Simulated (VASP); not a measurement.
The system is SnO2, a slab with vacuum.

```xyz
3
Lattice="3.0621 0.0000 0.0000 -1.5311 2.6519 0.0000 0.0000 0.0000 28.8864" Properties=species:S:1:pos:R:3 pbc="T T T"
Sn    0.0000    1.7679    9.0000
O     1.5311    0.8840   10.2075
O     1.5311    0.8840    7.7925
```

Base run:

| Item | Value |
| --- | --- |
| Program | VASP 6.6.1 |
| Functional | r2SCAN |
| Potentials or basis | VASP PAW PBE potentials, release 64 (Sn_d, O) |
| Cutoff | 520 eV |
| k mesh | 12 × 12 × 1 |
| Occupations | gaussian, width 0.01 eV |
| Spin | no spin polarisation |

Its results: band gap on the k mesh 1.02 eV, indirect (least direct gap 1.75 eV); largest force 0.113 eV/Å.

Q: The run is repeated on the same cell with these changes: functional from r2SCAN to PBE; occupations from gaussian, width 0.01 eV to fermi-dirac, width 0.02 eV. What comes out?

A: Band gap on the k mesh 0.64 eV, indirect (least direct gap 1.36 eV); largest force 0.720 eV/Å.

Caveats: spin-orbit coupling is left out, which moves the levels of the heavy elements; the PAW data sets were made with another functional, which shifts forces and pressure a little (some runs).

A k mesh can miss the band edges.

Wall-clock times with 3 atoms in the input: PBE single point, 90 s; r2SCAN single point, 7.2 min. They ran on one MPI rank of AMD EPYC 9R45 (Zen 5). Launch command: `mpirun -np 1 vasp_std > vasp.out`. This isn't a like-for-like benchmark. The hosts were shared with other jobs.
